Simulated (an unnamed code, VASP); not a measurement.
Al2Ru in VASP and in the unnamed code

```
CELL_PARAMETERS angstrom
0.00000 3.91834 4.30773
2.37930 0.00000 4.30773
2.37930 3.91834 0.00000
ATOMIC_POSITIONS crystal
Al 0.07890 0.42110 0.07890
Al 0.42110 0.07890 0.42110
Al 0.17110 0.82890 0.17110
Al 0.82890 0.17110 0.82890
Ru 0.75000 0.75000 0.75000
Ru 0.50000 0.50000 0.50000
```

Change from the starting cell: volume 13.387 Å^3 an atom, stretch along a over the lengths across it, relative to the relaxed cell 1.0306.

Alike in both runs: task single point; functional LDA; k mesh 10 × 10 × 10; occupations gaussian, width 0.03 eV; no spin polarisation.

```csv
,VASP,unnamed code
version,VASP 6.6.1,unnamed code
potentials or method,"VASP PAW LDA potentials, release 64 (Al, Ru_pv)","scalar-relativistic, plane waves, PAW"
plane-wave cutoff (eV),520,420
valence electrons in the cell,40,44
```

The unnamed code gave:

```
gap on the k mesh at the Fermi level (eV)                     : 0.24
least direct gap on the mesh (eV)                             : 1.23
pressure (GPa)                                                : 0.0
traceless stress, the component that is largest in VASP (GPa) : -5.77
rms of the force components (eV/Å)                            : 0.061
```

Question: What did VASP give for the same quantities?

Answer: gap on the k mesh at the Fermi level (eV): 0.23; least direct gap on the mesh (eV): 1.24; pressure (GPa): 0.5; traceless stress, the component that is largest in VASP (GPa): -5.78; rms of the force components (eV/Å): 0.057.

The unnamed code warns that its potentials were made for another functional, while VASP's fit it. LDA's correlation is that of Perdew and Zunger in VASP and of Perdew and Wang (1992) in the unnamed code. Atom by atom the forces differ by 0.004 eV/Å (rms over components). VASP's potentials hold 40 valence electrons a cell and the unnamed code's 44, so a difference there can come from the potentials and not from the codes.

How long it took:

|  | VASP | unnamed code |
| --- | --- | --- |
| wall time | not given | 11 s |
| run on | 1 core | 4 threads |
| processor | Intel Xeon Platinum 8259CL (Skylake/Cascade Lake) | Arm Neoverse N1 |
| launch command | `mpirun -np 1 vasp_std > vasp.out` | `dft run input.yaml --threads 4 --pin off --max-ram 8192MiB --backend cpu --events-out ev --progress --plain --runs-dir out` |

Each time is that of a single run on a shared host, so it is rough. A run may also have computed things that aren't shown. The unnamed code was a development build. These times show the scale of the cost.
